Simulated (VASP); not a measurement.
A run of VASP 6.6.1:

Contents of INCAR:

```
PREC     = Accurate       # precision mode
ENCUT    = 520            # plane-wave cutoff, eV
EDIFF    = 1E-6           # SCF threshold, eV
ISMEAR   = 0              # smearing method
SIGMA    = 0.02           # smearing width, eV
LREAL    = False          # projectors in reciprocal space
LASPH    = True           # aspherical terms in the spheres
NELM     = 80             # most SCF steps
ALGO     = Normal         # electronic algorithm
ISIF     = 2              # what is computed and relaxed
LWAVE    = False          # write WAVECAR
LCHARG   = True           # write CHGCAR
GGA      = PE             # functional
LELF     = True           # ELF
LVHAR    = True         
NBANDS   = 34             # bands
```

The input KPOINTS:

```
Automatic mesh
0
Gamma
  6 6 4
```

POSCAR

```
SiO2
1.0
    4.3498007676     -2.5119771610      0.0095145719
    4.3498007676      2.5119771610      0.0095145719
   -0.0130712805      0.0000000000      5.5110323179
Si O
3 6
Direct
    0.5225941929      0.4774058071      0.5000000000
   -0.0003748832      0.5235664237      0.8333404474
    0.4764335763      1.0003748832      0.1666595526
    0.2546772432      0.5860055146      0.7049563086
    0.8400433557      0.4151877000      0.6283499204
    0.5848123000      0.1599566443      0.3716500796
    0.4139944854      0.7453227568      0.2950436914
    0.1591607828      0.2553517274      0.0380372212
    0.7446482726      0.8408392172      0.9619627788
```

Potentials or basis: VASP PAW PBE potentials, release 64 (Si, O).

The run is started by

```console
$ cat potpaw_PBE.64/Si/POTCAR potpaw_PBE.64/O/POTCAR > POTCAR
$ mpirun -np 1 vasp_std > vasp.out
```

Hardware: 1 thread of Intel(R) Xeon(R) Platinum 8488C (Sapphire Rapids), on a shared host.

Question: Estimate the wall time of this run.

Answer: Wall time 3.2 min on 1 thread of Intel(R) Xeon(R) Platinum 8488C (Sapphire Rapids), on a shared host, peak memory 0.31 GiB. Counts: scf iterations 14, k points 47.
